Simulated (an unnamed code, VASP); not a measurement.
# One calculation of GaN, two programs

```
CELL_PARAMETERS angstrom
3.18998 0.00000 0.00000
-1.59499 2.76261 0.00000
0.00000 0.00000 10.28733
ATOMIC_POSITIONS crystal
Ga 0.00000 0.00000 0.78587
Ga 0.66667 0.33333 0.03735
Ga 0.33333 0.66667 0.53735
Ga 0.00000 0.00000 0.28587
N 0.00000 0.00000 0.09304
N 0.66667 0.33333 0.34375
N 0.00000 0.00000 0.59304
N 0.33333 0.66667 0.84374
```

Alike in both runs: task single point; functional LDA; k mesh 10 × 10 × 3; occupations fermi-dirac, width 0.05 eV; no spin polarisation.

|  | VASP | unnamed code |
| --- | --- | --- |
| version | VASP 6.6.1 | unnamed code |
| potentials or method | VASP PAW LDA potentials, release 64 (Ga_d, N) | unnamed-code PAW |
| plane-wave cutoff (eV) | 520 | 420 |
| valence electrons in the cell | 72 | 72 |

The unnamed code gave:

```
gap on the k mesh at the Fermi level (eV)                     : 0.97
least direct gap on the mesh (eV)                             : 0.97
pressure (GPa)                                                : -7.9
traceless stress, the component that is largest in VASP (GPa) : 6.13
rms of the force components (eV/Å)                            : 0.084
```

Question: What did VASP give for the same quantities?

Answer: gap on the k mesh at the Fermi level (eV): 0.99; least direct gap on the mesh (eV): 0.99; pressure (GPa): -7.0; traceless stress, the component that is largest in VASP (GPa): 5.71; rms of the force components (eV/Å): 0.094.

LDA's correlation is that of Perdew and Zunger in VASP and of Perdew and Wang (1992) in the unnamed code. Atom by atom the forces differ by 0.020 eV/Å (rms over components).

Noted on the unnamed code's run: odd divisions of the mesh miss points on the zone boundary, where band edges often lie, so the gap on the mesh can be too wide.

Time and hardware:

- unnamed code: 4.2 s of wall time on 4 threads of an Arm Neoverse V1, started by `dft run input.yaml --threads 4 --pin off --max-ram 11264MiB --backend cpu --events-out ev --progress --plain --runs-dir out`.

Each time is that of a single run on a host shared with other jobs, which can slow it. A time includes anything else that the run computed. The unnamed code was a development build.
